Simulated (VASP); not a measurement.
**GaSb: single point with PBE+D3(BJ)**

System: GaSb, a slab with vacuum.

```
CELL_PARAMETERS angstrom
4.34917 0.00000 0.00000
-2.17458 3.76649 0.00000
0.00000 0.00000 18.91029
ATOMIC_POSITIONS crystal
Ga 0.33333 0.66667 0.27525
Ga 0.44444 0.55556 0.51191
Sb 0.66667 0.33333 0.23797
Sb 0.11111 0.88889 0.47462
```

This cell differs from its parent crystal: layers slid over each other.

```yaml
Program: VASP 6.6.1
Task: single point
Functional: PBE
Dispersion: D3(BJ)
Potentials_or_basis: VASP PAW PBE potentials, release 64 (Ga_d, Sb)
Cutoff: 400 eV
k_mesh: 6 × 6 × 1
Occupations: gaussian, width 0.05 eV
Spin: no spin polarisation
```

| Item | Value |
| --- | --- |
| Largest force | 0.197 eV/Å |
| Band gap on the k mesh | 0.42 eV |
| Dispersion energy per atom | -0.192 eV |

Forces on the atoms (eV/Å):
```
Ga  -0.028  0.016  0.180
Ga   0.010 -0.006  0.009
Sb   0.020 -0.012  0.007
Sb  -0.002  0.001 -0.197
```

Levels at points of the mesh, in eV from the valence-band top:
| k point | band 14 | band 15 | band 16 | band 17 | band 18 | band 19 | band 20 | band 21 | band 22 | band 23 |
| --- | --- | --- | --- | --- | --- | --- | --- | --- | --- | --- |
| (0.00, 0.00, 0.00) | -2.28 | -0.52 | -0.51 | 0.00 | 0.00 | 0.42 | 0.92 | 2.38 | 3.70 | 3.70 |
| (0.50, 0.00, 0.00) | -5.74 | -1.85 | -1.36 | -1.19 | -0.60 | 0.76 | 1.30 | 1.83 | 2.43 | 5.22 |
| (0.50, 0.50, 0.00) | -5.73 | -1.85 | -1.33 | -1.24 | -0.56 | 0.73 | 1.30 | 1.87 | 2.34 | 5.22 |

It took 91 s on 1 thread of Intel Xeon 8481C, on a shared host, peak memory 0.32 GiB.

Caveat: the cell differs from its parent crystal (layers slid over each other); semilocal functionals underestimate gaps, and a narrow one can read as zero; spin-orbit coupling is left out, which moves the levels of the heavy elements.
